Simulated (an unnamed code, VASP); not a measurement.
## Two plane-wave programs on Mg4S

```
CELL_PARAMETERS angstrom
-2.08839 2.08839 5.53377
2.08839 -2.08839 5.53377
2.08839 2.08839 -5.53377
ATOMIC_POSITIONS crystal
Mg 0.38100 0.38100 0.00000
Mg 0.61900 0.61900 0.00000
Mg 0.75000 0.25000 0.50000
Mg 0.25000 0.75000 0.50000
S 0.00000 0.00000 0.00000
```

Change from the starting cell: species swapped into the NaGa4 type (I4/mmm, No. 139).

Alike in both runs: task relaxation of cell and atoms; functional PBE; k mesh 5 × 5 × 5; occupations gaussian, width 0.2 eV; no spin polarisation.

|  | VASP | unnamed code |
| --- | --- | --- |
| version | VASP 6.6.1 | unnamed code |
| potentials or method | VASP PAW PBE potentials, release 64 (Mg, S), cutoff 600 eV | scalar-relativistic, plane waves, PAW |
| valence electrons in the cell | 14 | 46 |

VASP gave:

| Quantity | Value |
| --- | --- |
| gap on the k mesh at the Fermi level, each at its own relaxed structure (eV) | none |
| relaxed volume (Å³/atom) | 23.11 |
| relaxed cell length with the largest relative difference (Å) | 8.552 |

Problem. Which values does the unnamed code return?

Solution. gap on the k mesh at the Fermi level, each at its own relaxed structure (eV): none; relaxed volume (Å³/atom): 23.18; relaxed cell length with the largest relative difference (Å): 8.604.

A gap of «none» marks a metal or a gap that the smearing closes. VASP's potentials hold 14 valence electrons a cell and the unnamed code's 46, so a difference there can come from the potentials and not from the codes.

The k mesh is coarse, so the values compare programs but aren't converged. Noted on VASP's run: the volume moved by over 15 %.

Cost of the runs:

|  | VASP | unnamed code |
| --- | --- | --- |
| wall time | not given | 91 s |
| run on | 1 core | 1 thread |
| processor | Intel Xeon Platinum 8259CL (Skylake/Cascade Lake) | AMD EPYC (Zen 3) |
| launch command | `mpirun -np 1 vasp_std > vasp.out` | `dft run input.yaml --threads 1 --pin off --max-ram 2560MiB --backend cpu --events-out ev --progress --plain --runs-dir out` |

Each time is that of a single run on a shared host, so it is rough. The unnamed code's time covers its whole relaxation, of 14 steps. The unnamed code was a development build.
